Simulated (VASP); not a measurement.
Input of a VASP 6.6.1 run:

The input INCAR:

```
SYSTEM = WS2
PREC = Accurate
ENCUT = 400
EDIFF = 1E-6
ISMEAR = 0
SIGMA = 0.03
LREAL = .False.
LASPH = .True.
NELM = 120
ALGO = Normal
ISIF = 2
LWAVE = .False.
LCHARG = .False.
LDIPOL = .True.
IDIPOL = 3
DIPOL = 0.5 0.5 0.285
GGA = PS
IVDW = 12
NBANDS = 20
GGA_COMPAT = .False.
NELMDL = -8
```

File KPOINTS:

```
regular mesh
0
Gamma
  12 12 1
  0 0 0
```

File POSCAR:

```
WS2
1.0
    3.1238469607      0.0000000000      0.0000000000
   -1.5619234804      2.7053308255      0.0000000000
    0.0000000000      0.0000000000     30.0800000023
S W
2 1
Direct
    0.6666666667      0.3333333333      0.2326289451
    0.6666666667      0.3333333333      0.3371848846
    0.3333333333      0.6666666667      0.2849069149
```

Potentials or basis: VASP PAW PBE potentials, release 64 (S, W_sv).

Command:

```console
$ cat potpaw_PBE.64/S/POTCAR potpaw_PBE.64/W_sv/POTCAR > POTCAR
$ mpirun -np 1 vasp_std > vasp.out
```

Q: Predict the largest force.

A: 0.020 eV/Å.

Q: Predict the dispersion energy per atom.

A: -0.252 eV.

Q: What does it give for the band gap on the k mesh?

A: 1.99 eV (least direct gap 2.04 eV).

Forces in eV/Å, atoms in the order of the input:
```
S    0.000  0.000 -0.020
S    0.000  0.000  0.020
W    0.000  0.000  0.000
```

Caveat: the PAW data sets were made with another functional, which shifts forces and pressure a little; spin-orbit coupling is left out, which moves the levels of the heavy elements.

Run time: the PBEsol+D3(BJ) single point behind this (3 atoms in its input) took 82 s on one MPI rank of Intel Xeon 8481C. The host was shared with other jobs, which can slow a run.
